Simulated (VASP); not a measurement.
# TiSi2 (Immm) in VASP: single point with PBEsol

Aim: the single point of TiSi2 with PBEsol.

Everything below comes from runs of VASP 6.6.1. Logs are shortened: lines on timing, memory, paths and dates and some standing lists are left out, and cuts for length are marked.

## (1) The cell of the first run

The structure is orthorhombic, space group Immm (No. 71). The conventional cell has a = 2.974 Å, b = 3.435 Å, c = 8.111 Å, α = 90.00°, β = 90.00°, γ = 90.00°. Within 3.5 Å of Ti (site symmetry mmm) lie 10 Si at 2.66 to 2.68 Å and 4 Ti at 2.97 to 3.44 Å. Within 3.5 Å of Si (site symmetry mm2) lie 9 Si at 2.62 to 3.44 Å and 5 Ti at 2.66 to 2.68 Å.

## (2) Single point, PBEsol

Input file INCAR:

```
SYSTEM = TiSi2
ALGO     = Normal         ! electronic algorithm
EDIFF    = 1E-6           ! SCF threshold, eV
ENCUT    = 520            ! plane-wave cutoff, eV
GGA      = PS             ! functional
ISIF     = 2              ! what is computed and relaxed
ISMEAR   = 0              ! smearing method
LASPH    = .TRUE.         ! aspherical terms in the spheres
LCHARG   = .TRUE.         ! write CHGCAR
LELF     = .TRUE.         ! ELF
LREAL    = .FALSE.        ! projectors in reciprocal space
LVHAR    = .TRUE.       
LWAVE    = .FALSE.        ! write WAVECAR
NBANDS   = 17             ! bands
NELM     = 80             ! most SCF steps
PREC     = Accurate       ! precision mode
SIGMA    = 0.15           ! smearing width, eV
```

Input file KPOINTS:

```
k-points
0
G
  24 24 24
  0 0 0
```

Input file POSCAR:

```
TiSi2
1.0
   -1.4871356700      1.7175482079      4.0555816653
    1.4871356700     -1.7175482079      4.0555816653
    1.4871356700      1.7175482079     -4.0555816653
Ti Si
1 2
Direct
    0.0000000000      0.0000000000      0.0000000000
    0.3303789146      0.3303789146      0.0000000000
    0.6696210854      0.6696210854      0.0000000000
```

Potentials or basis: VASP PAW PBE potentials, release 64 (Ti_sv, Si).

Launch:

```sh
$ cat potpaw_PBE.64/Ti_sv/POTCAR potpaw_PBE.64/Si/POTCAR > POTCAR
$ mpirun -np 1 vasp_std > vasp.out
```

OUTCAR:

```text
SYSTEM = TiSi2
   EDIFF = 1E-6
   ENCUT = 520
   GGA = PS
   ISIF = 2
   ISMEAR = 0
   LASPH = .TRUE.
   LREAL = .FALSE.
   NELM = 80
   PREC = Accurate

 ion  position               nearest neighbor table
   1  0.000  0.000  0.000-   3 2.66   3 2.66   3 2.66   2 2.66   3 2.66   2 2.66   2 2.66   2 2.66
                             2 2.68   3 2.68
   2  0.330  0.330  0.000-   3 2.62   3 2.62   3 2.62   3 2.62   1 2.66   1 2.66   1 2.66   1 2.66
                             1 2.68   3 2.75
   3  0.670  0.670  0.000-   2 2.62   2 2.62   2 2.62   2 2.62   1 2.66   1 2.66   1 2.66   1 2.66
                             1 2.68   2 2.75

  LATTYP: Found a body centered orthorhombic cell.
 ALAT       =     2.9742713400
 B/A-ratio  =     1.1549371335
 C/A-ratio  =     2.7271094004

  Lattice vectors:

 A1 = (  -1.4871356700,   1.7175482079,   4.0555816653)
 A2 = (   1.4871356700,  -1.7175482079,   4.0555816653)
 A3 = (   1.4871356700,   1.7175482079,  -4.0555816653)

Analysis of symmetry for initial positions (statically):
=====================================================================
 Subroutine PRICEL returns:
 Original cell was already a primitive cell.

 Routine SETGRP: Setting up the symmetry group for a
 body centered orthorhombic supercell.

 Subroutine GETGRP returns: Found  8 space group operations
 (whereof  8 operations were pure point group operations)
 out of a pool of  8 trial point group operations.

The static configuration has the point symmetry D_2h.

Analysis of symmetry for dynamics (positions and initial velocities):
=====================================================================
 Subroutine PRICEL returns:
 Original cell was already a primitive cell.

 Routine SETGRP: Setting up the symmetry group for a
 body centered orthorhombic supercell.

 Subroutine GETGRP returns: Found  8 space group operations
 (whereof  8 operations were pure point group operations)
 out of a pool of  8 trial point group operations.

The dynamic configuration has the point symmetry D_2h.

 Subroutine INISYM returns: Found  8 space group operations
 (whereof  8 operations are pure point group operations),
 and found     1 'primitive' translations

----------------------------------------------------------------------------------------

                                     Primitive cell

  volume of cell :      41.4355

  direct lattice vectors                    reciprocal lattice vectors
    -1.487135670  1.717548208  4.055581665     0.000000000  0.291112644  0.123286878
     1.487135670 -1.717548208  4.055581665     0.336216803  0.000000000  0.123286878
     1.487135670  1.717548208 -4.055581665     0.336216803  0.291112644  0.000000000

  length of vectors
     4.648579029  4.648579029  4.648579029     0.316142730  0.358108074  0.444733976

  position of ions in fractional coordinates (direct lattice)
     0.000000000  0.000000000  0.000000000
     0.330378915  0.330378915  0.000000000
     0.669621085  0.669621085  0.000000000

  ion indices of the primitive-cell ions
   primitive index   ion index
                 1           1
                 2           2
                 3           3

----------------------------------------------------------------------------------------

 KPOINTS: k-points

Automatic generation of k-mesh.
 Grid dimensions read from file:
 generate k-points for:   24   24   24

 Generating k-lattice:

  Cartesian coordinates                     Fractional coordinates (reciprocal lattice)
     0.000000000  0.012129694  0.005136953     0.041666667  0.000000000  0.000000000
     0.014009033  0.000000000  0.005136953     0.000000000  0.041666667  0.000000000
     0.014009033  0.012129694  0.000000000     0.000000000  0.000000000  0.041666667

  Length of vectors
     0.013172614  0.014921170  0.018530582

  Shift w.r.t. Gamma in fractional coordinates (k-lattice)
     0.000000000  0.000000000  0.000000000

 Subroutine IBZKPT returns following result:
 ===========================================

 Found   1963 irreducible k-points:

 Following reciprocal coordinates:
            Coordinates               Weight
  0.000000  0.000000  0.000000      1.000000
  0.041667  0.000000  0.000000      4.000000
  0.083333  0.000000  0.000000      4.000000
  0.125000  0.000000  0.000000      4.000000
  0.166667  0.000000  0.000000      4.000000
  0.208333  0.000000 -0.000000      4.000000
[... 16 lines left out ...]
  0.375000  0.041667 -0.000000      8.000000
  0.416667  0.041667 -0.000000      8.000000
 [... further k-points ...]
   k-points           NKPTS =   1963   k-points in BZ     NKDIM =   1963   number of bands    NBANDS=     17
   number of dos      NEDOS =    301   number of ions     NIONS =      3
   total plane-waves  NPLWV =  46656
   dimension x,y,z NGX =    36 NGY =   36 NGZ =   36
   dimension x,y,z NGXF=    72 NGYF=   72 NGZF=   72
   ions per type =               1   2
   NGX,Y,Z   is equivalent  to a cutoff of  12.87, 12.87, 12.87 a.u.
   NGXF,Y,Z  is equivalent  to a cutoff of  25.75, 25.75, 25.75 a.u.
 SYSTEM =  TiSi2
   PREC   = accura    normal or accurate (medium, high low for compatibility)
   ISTART =      0    job   : 0-new  1-cont  2-samecut
   ICHARG =      2    charge: 1-file 2-atom 10-const
   ISPIN  =      1    spin polarized calculation?
   LNONCOLLINEAR =      F non collinear calculations
   LSORBIT =      F    spin-orbit coupling
   LASPH  =      T    aspherical Exc in radial PAW
   ENCUT  =  520.0 eV  38.22 Ry    6.18 a.u.   8.64  8.64  8.64*2*pi/ulx,y,z
   NELM   =     80;   NELMIN=  2; NELMDL= -5     # of ELM steps
   EDIFF  = 0.1E-05   stopping-criterion for ELM
   LREAL  =      F    real-space projection
   EDIFFG = 0.1E-04   stopping-criterion for IOM
   NSW    =      0    number of steps for IOM
   IBRION =     -1    ionic relax: 0-MD 1-quasi-New 2-CG
   NFREE  =      0    steps in history (QN), initial steepest desc. (CG)
   ISIF   =      2    stress and relaxation
   ISYM   =      2    0-nonsym 1-usesym 2-fastsym
   POTIM  = 0.5000    time-step for ionic-motion
   TEBEG  =    0.0;   TEEND  =   0.0 temperature during run
   PSTRESS=    0.0 pullay stress
   NELECT =      20.0000    total number of electrons
   NUPDOWN=      -1.0000    fix difference up-down
   EMIN   =  10.00;   EMAX   =-10.00  energy-range for DOS
   EFERMI =   0.00;   METHOD = LEGACY
   ISMEAR =     0;   SIGMA  =   0.15  broadening in eV -4-tet -1-fermi 0-gaus
   EFERMI_NEDOS =   21; number of points for ismear=-14 and -15
   IALGO  =     38    algorithm
   IMIX   =      4    mixing-type and parameters
     AMIX     =   0.40;   BMIX     =  1.00
     AMIX_MAG =   1.60;   BMIX_MAG =  1.00
  volume/ion in A,a.u.               =      13.81        93.21
  Fermi-wavevector in a.u.,A,eV,Ry     =   1.284184  2.426756 22.437758  1.649129
  Thomas-Fermi vector in A             =   2.416393
   LORBIT       =      0    0 simple, 1 ext, 2 COOP (PROOUT), +10 PAW based schemes
   GGA     = PS    functional components
   LHFCALC =     F    Hartree Fock is set to
   AEXX    =    0.0000 exact exchange contribution
   IVDW    =     0    specifies the selected vdW correction
   LEPSILON=     F    determine dielectric tensor
   LRPA    =     F    only Hartree local field effects (RPA)
 non-spin polarized calculation
 Gauss-broadening in eV      SIGMA  =   0.15
  energy-cutoff  :      520.00
  volume of cell :       41.44
 maximum number of plane-waves:      1138
   NGX = 17   NGY = 17   NGZ = 17

 number of electron      20.0000000 magnetization

 Free energy of the ion-electron system (eV)
  ---------------------------------------------------
  ext. energy  EPLUGINS =         0.00000000
  ---------------------------------------------------
  free energy    TOTEN  =       -21.31573584 eV

  energy without entropy =      -21.29956132  energy(sigma->0) =      -21.30764858

 E-fermi :  10.1275     XC(G=0): -11.8888

 val. band max:       10.1273193014   @ k =   0.1250  -0.2500   0.0417
 cond. band min:      10.1279986952   @ k =  -0.2917  -0.2500   0.0417
 fundamental gap:      0.0006793938
 Fermi energy:        10.1275498880

 k-point     1 :       0.0000    0.0000    0.0000
  band No.  band energies     occupation
      1     -45.7302      2.00000
      2     -22.1620      2.00000
      3     -22.1489      2.00000
      4     -21.9317      2.00000
      5      -2.4461      2.00000
      6       5.4538      2.00000
[... 9 lines left out ...]
     16      15.7850      0.00000
     17      15.8292      0.00000

 k-point     2 :       0.0417    0.0000    0.0000
  band No.  band energies     occupation
      1     -45.7301      2.00000
      2     -22.1636      2.00000
      3     -22.1488      2.00000
      4     -21.9316      2.00000
      5      -2.4202      2.00000
      6       5.4090      2.00000
[... 9 lines left out ...]
     16      15.7724      0.00000
     17      15.8225      0.00000

 k-point     3 :       0.0833    0.0000    0.0000
  band No.  band energies     occupation
      1     -45.7298      2.00000
      2     -22.1685      2.00000
      3     -22.1485      2.00000
      4     -21.9313      2.00000
      5      -2.3428      2.00000
      6       5.2804      2.00000
[... 9 lines left out ...]
     16      15.6799      0.00000
     17      15.9318      0.00000

 k-point     4 :       0.1250    0.0000    0.0000
  band No.  band energies     occupation
      1     -45.7293      2.00000
      2     -22.1763      2.00000
      3     -22.1481      2.00000
      4     -21.9307      2.00000
      5      -2.2146      2.00000
      6       5.0751      2.00000
[... 9 lines left out ...]
     16      15.6030      0.00000
     17      16.1046      0.00000

 k-point     5 :       0.1667    0.0000    0.0000
  band No.  band energies     occupation
      1     -45.7286      2.00000
      2     -22.1864      2.00000
      3     -22.1475      2.00000
      4     -21.9300      2.00000
      5      -2.0367      2.00000
      6       4.7917      2.00000
[... 9 lines left out ...]
     16      16.1353      0.00000
     17      16.3516      0.00000

 k-point     6 :       0.2083    0.0000   -0.0000
  band No.  band energies     occupation
      1     -45.7278      2.00000
      2     -22.1981      2.00000
      3     -22.1469      2.00000
      4     -21.9292      2.00000
      5      -1.8107      2.00000
      6       4.4281      2.00000
[... 9 lines left out ...]
     16      16.5264      0.00000
     17      16.9714      0.00000

 k-point     7 :       0.2500    0.0000    0.0000
  band No.  band energies     occupation
      1     -45.7270      2.00000
      2     -22.2106      2.00000
      3     -22.1462      2.00000
      4     -21.9283      2.00000
      5      -1.5388      2.00000
      6       3.9943      2.00000
[... 9 lines left out ...]
     16      16.7888      0.00000
     17      17.9629      0.00000

 k-point     8 :       0.2917    0.0000    0.0000
  band No.  band energies     occupation
      1     -45.7262      2.00000
      2     -22.2231      2.00000
      3     -22.1454      2.00000
      4     -21.9274      2.00000
      5      -1.2233      2.00000
      6       3.5107      2.00000
[... 9 lines left out ...]
     16      17.0288      0.00000
     17      18.0251      0.00000
[... 203 lines left out ...]
      1     -45.7272      2.00000
      2     -22.1974      2.00000
      3     -22.1467      2.00000
      4     -21.9348      2.00000
      5      -1.7442      2.00000
      6       4.2759      2.00000
[... 9 lines left out ...]
     16      16.9492      0.00000
     17      17.0513      0.00000

 k-point    20 :       0.2500    0.0417   -0.0000
  band No.  band energies     occupation
      1     -45.7264      2.00000
      2     -22.2100      2.00000
      3     -22.1460      2.00000
      4     -21.9339      2.00000
      5      -1.4673      2.00000
      6       3.8830      2.00000
[... 9 lines left out ...]
     16      17.2523      0.00000
     17      17.6356      0.00000

 k-point    21 :       0.2917    0.0417    0.0000
  band No.  band energies     occupation
      1     -45.7256      2.00000
      2     -22.2224      2.00000
      3     -22.1453      2.00000
      4     -21.9330      2.00000
      5      -1.1476      2.00000
      6       3.4318      2.00000
[... 9 lines left out ...]
     16      17.3564      0.00000
     17      17.8034      0.00000

 k-point    22 :       0.3333    0.0417   -0.0000
  band No.  band energies     occupation
      1     -45.7248      2.00000
      2     -22.2340      2.00000
      3     -22.1445      2.00000
      4     -21.9321      2.00000
      5      -0.7884      2.00000
      6       2.9404      2.00000
[... 9 lines left out ...]
     16      17.2353      0.00000
     17      17.8894      0.00000

 k-point    23 :       0.3750    0.0417   -0.0000
  band No.  band energies     occupation
      1     -45.7241      2.00000
      2     -22.2440      2.00000
      3     -22.1439      2.00000
      4     -21.9314      2.00000
      5      -0.3933      2.00000
      6       2.4283      2.00000
[... 9 lines left out ...]
     16      16.9822      0.00000
     17      17.9485      0.00000

 k-point    24 :       0.4167    0.0417   -0.0000
  band No.  band energies     occupation
      1     -45.7236      2.00000
      2     -22.2515      2.00000
      3     -22.1433      2.00000
      4     -21.9308      2.00000
      5       0.0325      2.00000
      6       1.9122      2.00000
[... 9 lines left out ...]
     16      16.7288      0.00000
     17      17.8920      0.00000

 [... further k-points ...]
[... 5 lines left out ...]
  --------------------------------------------------------------------------------------
  -------------------------------------------------------------------------------------
  Total       -0.5828420     -0.5726119      1.6355425      0.0000000      0.0000000      0.0000000
  in kB      -22.5366201    -22.1410528     63.2411466      0.0000000      0.0000000      0.0000000
  external PRESSURE =       6.1878246 kB  Pullay stress =       0.0000000 kB

 VOLUME and BASIS-vectors are now :
 -----------------------------------------------------------------------------
  energy-cutoff  :      520.00
  volume of cell :       41.44
      direct lattice vectors                 reciprocal lattice vectors
    -1.487135670  1.717548208  4.055581665     0.000000000  0.291112644  0.123286878
     1.487135670 -1.717548208  4.055581665     0.336216803  0.000000000  0.123286878
     1.487135670  1.717548208 -4.055581665     0.336216803  0.291112644  0.000000000

 POSITION                                       TOTAL-FORCE (eV/Angst)
 -----------------------------------------------------------------------------------
      0.00000      0.00000      0.00000         0.000000      0.000000      0.000000
      0.00000      0.00000      2.67976         0.000000      0.000000      0.093762
      0.00000      0.00000      5.43141        -0.000000     -0.000000     -0.093762
 -----------------------------------------------------------------------------------
    total drift:                               -0.000000      0.000000      0.000000

  FREE ENERGIE OF THE ION-ELECTRON SYSTEM (eV)
  ---------------------------------------------------
  free  energy   TOTEN  =       -21.3157358410 eV

  energy  without entropy=      -21.2995613164  energy(sigma->0) =      -21.30764858
```

Run time: 66 min. Hardware: 1 thread of Intel Xeon 8259CL, shared host; peak memory 1.3 GiB.

Results:

```
Free energy            : -21.3157 eV
Pressure               : 0.6 GPa
Largest force          : 0.094 eV/Å
Band gap on the k mesh : zero (bands 10 and 11 overlap by 2.31 eV)
```

Forces on the atoms (eV/Å):
```
Ti   0.000  0.000  0.000
Si   0.000  0.000  0.094
Si   0.000  0.000 -0.094
```

Stress tensor (GPa, compression positive):
```
-2.25  0.00  0.00
 0.00 -2.21  0.00
 0.00  0.00  6.32
```

Levels at points of the mesh, in eV from the Fermi level:
```tsv
k point	band 7	band 8	band 9	band 10	band 11	band 12	band 13	band 14
(0.00, 0.00, 0.00)	-3.48	-2.20	-0.56	0.57	2.10	2.38	3.12	4.25
(0.50, 0.00, 0.00)	-4.21	-3.51	-0.56	0.77	2.03	2.63	4.01	4.71
(0.00, 0.50, 0.00)	-3.53	-3.22	-1.08	-0.37	0.99	2.74	3.73	4.43
(0.50, 0.50, 0.00)	-5.10	-4.59	-2.93	-1.05	-0.62	3.02	3.27	3.59
(0.50, 0.50, 0.50)	-1.36	-1.31	-0.31	0.63	2.04	2.17	2.46	4.32
```

Caveat: the stress differs along the axes, from -2 to 6 GPa; the PAW data sets were made with another functional, which shifts forces and pressure a little.
